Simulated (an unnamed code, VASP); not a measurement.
## Two plane-wave programs on Ge2Sb2Te5

The input INCAR:

```
SYSTEM = Ge2Sb2Te5
  PREC = Accurate
  ENCUT = 520
  EDIFF = 1E-6
  ISMEAR = 0
  SIGMA = 0.15
  LREAL = .False.
  LASPH = .True.
  NELM = 80
  ALGO = Normal
  ISIF = 2
  LWAVE = .False.
  LCHARG = .True.
  GGA = PE
  LELF = .True.
  LVHAR = .True.
  NBANDS = 44
```

File KPOINTS:

```
regular mesh
0
Gamma
  11 11 3
  0 0 0
```

Contents of POSCAR:

```
Ge2Sb2Te5
1.0
   -4.2638280272      0.0000000000      0.0000000000
   -2.1319140136     -3.6925833890      0.0000000000
   -3.1978710204     -1.8462916945     18.0657398959
Ge Sb Te
2 2 5
Direct
   -0.2463410870     -0.2463410870      0.4926821739
    0.5857410870      0.5857410870      0.8285178261
    0.1969029650      0.1969029650      0.2728607367
    0.6424970350      0.6424970350      0.0483392633
    0.9197000000      0.9197000000      0.1606000000
   -0.1425017723     -0.1425017723      0.9516702113
    0.4819017723      0.4819017723      0.3695297887
    0.0478313267      0.0478313267      0.5710040133
    0.2915686733      0.2915686733      0.7501959867
```

Input for the unnamed code:

```yaml
crystal:
  lattice:
    - [-4.2638280272, 0.0, 0.0]
    - [-2.1319140136, -3.692583389, 0.0]
    - [-3.1978710204, -1.8462916945, 18.0657398959]
  atoms:
    - { symbol: Ge, position: [-0.246341087, -0.246341087, 0.4926821739] }
    - { symbol: Ge, position: [0.585741087, 0.585741087, 0.8285178261] }
    - { symbol: Sb, position: [0.196902965, 0.196902965, 0.2728607367] }
    - { symbol: Sb, position: [0.642497035, 0.642497035, 0.0483392633] }
    - { symbol: Te, position: [0.9197, 0.9197, 0.1606] }
    - { symbol: Te, position: [-0.1425017723, -0.1425017723, 0.9516702113] }
    - { symbol: Te, position: [0.4819017723, 0.4819017723, 0.3695297887] }
    - { symbol: Te, position: [0.0478313267, 0.0478313267, 0.5710040133] }
    - { symbol: Te, position: [0.2915686733, 0.2915686733, 0.7501959867] }
basis:
  ecutwfc: 420
kpoints:
  mp_grid: { grid: [11, 11, 3] }
hamiltonian:
  xc: pbe
scf:
  occupations: { method: gaussian, width: 0.15 }
output:
  forces: true
  stress: true
  eigenvalues: true
```

Alike in both runs: task single point; functional PBE; k mesh 11 × 11 × 3; occupations gaussian, width 0.15 eV; no spin polarisation.

```csv
,VASP,unnamed code
version,VASP 6.6.1,unnamed code
potentials or method,"VASP PAW PBE potentials, release 64 (Ge_d, Sb, Te)","scalar-relativistic, plane waves, PAW"
plane-wave cutoff (eV),520,420
valence electrons in the cell,68,138
```

|  | VASP | unnamed code | unnamed code less VASP |
| --- | --- | --- | --- |
| gap on the k mesh at the Fermi level (eV) | none | none | - |
| pressure (GPa) | 6.9 | 6.8 | -0.16 |
| traceless stress, the component that is largest in VASP (GPa) | 8.32 | 8.17 | -0.154 |
| rms of the force components (eV/Å) | 4.273 | 4.177 | -0.0958 |

Atom by atom the forces differ by 0.096 eV/Å (rms over components). A gap of «none» marks a metal or a gap that the smearing closes. VASP's potentials hold 68 valence electrons a cell and the unnamed code's 138, so a difference there can come from the potentials and not from the codes.

Spin-orbit coupling is off throughout.

Cost of the runs:

|  | unnamed code | VASP |
| --- | --- | --- |
| wall time | 111 s | not given |
| run on | 2 threads | 1 core |
| processor | Arm Neoverse V2 | Intel Xeon 6975P-C (Granite Rapids) |
| launch command | `dft run input.yaml --threads 2 --pin off --max-ram 5120MiB --backend cpu --events-out ev --progress --plain --runs-dir out` | `mpirun -np 1 vasp_std > vasp.out` |

Each time is that of a single run on a shared host, so it is rough. A run may also have computed things that aren't shown. The unnamed code was a development build.
